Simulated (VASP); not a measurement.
Runs of VASP 6.6.1 on MgSe. The structure is that of space group F-43m (No. 216), or close to it. The cells are those of the table. 

```csv
level,cell,cutoff (eV),gap on the mesh (eV),pressure (GPa)
PBE,"a = 4.108 Å, angles 60.0°, 2 atoms",600,2.95,(c)
PBE,"a = 4.196 Å, angles 60.0°, 2 atoms",600,2.67,1.4
PBE,"a = 4.281 Å, angles 60.0°, 2 atoms",600,2.41,-1.3
PBE,"a = 4.153 Å, angles 60.0°, 2 atoms",600,(a),3.1
PBE,"a = 4.062 Å, angles 60.0°, 2 atoms",600,3.11,7.5
PBE,"a = 4.239 Å, angles 60.0°, 2 atoms",600,2.54,0.0
PBE,"a = 4.322 Å, angles 60.0°, 2 atoms",600,2.29,(b)
PBE+D4,"a = 4.281 Å, angles 60.0°, 2 atoms",600,2.41,-2.8
PBE,"a = 4.199 Å, angles 60.0°, 2 atoms",600,2.66,(d)
r2SCAN+D4,"a = 4.199 Å, angles 60.0°, 2 atoms",660,3.34,-0.5
```

Alike in all rows: task single point; potentials or basis VASP PAW PBE potentials, release 64 (Mg, Se); no spin polarisation; k mesh 8 × 8 × 8; smearing gaussian 0.02 eV.

Task: Estimate the missing entries.

Result: (a) 2.81; (b) -2.4; (c) 5.1; (d) 1.3.

Caveats: the cell stands under pressure (at least some runs); the PAW data sets were made with another functional, which shifts forces and pressure a little (at least some runs).

A k mesh can miss the band edges, and the runs leave out spin-orbit coupling on Se.

Wall time of the runs with 2 atoms in the input: PBE single point (6 runs), 7.4 to 11 s each; PBE+D4 single point, 10 s; r2SCAN+D4 single point, 55 s. They ran on one MPI rank of AMD EPYC 9R45 (Zen 5). Launch command: `mpirun -np 1 vasp_std > vasp.out`. Each time covers all that its run computed. The hosts were shared with other jobs, which can slow a run.
